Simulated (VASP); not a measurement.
A run of VASP 6.6.1 is set up as follows.

Contents of INCAR:

```
SYSTEM = Lu
PREC = Accurate ; ENCUT = 520
EDIFF = 1E-8 ; ISMEAR = -1
SIGMA = 0.08 ; LREAL = .FALSE.
LASPH = .TRUE. ; NELM = 60
ALGO = Normal ; ISIF = 2
LWAVE = .FALSE. ; LCHARG = .FALSE.
GGA = PE ; LEFG = .TRUE.
NBANDS = 18
```

KPOINTS

```
regular mesh
0
G
  15 15 15
  0 0 0
```

The input POSCAR:

```
Lu
1.0
   -1.9628797460      1.9628797460      1.9628797460
    1.9628797460     -1.9628797460      1.9628797460
    1.9628797460      1.9628797460     -1.9628797460
Lu
1
Direct
    0.0000000000      0.0000000000      0.0000000000
```

Potentials or basis: VASP PAW PBE potentials, release 64 (Lu).

The run is started by

```sh
$ cat potpaw_PBE.64/Lu/POTCAR > POTCAR
$ mpirun -np 1 vasp_std > vasp.out
```

Q: What does it give for the pressure?

A: -0.7 GPa.

Caveat: without QUAD_EFG the Cq values of the log hold for a quadrupole moment of 1 mb, not for the nuclei.

The VASP run behind this took 1.9 min of wall time on one MPI rank of AMD EPYC 7R13. The host was shared, so the time is rough.
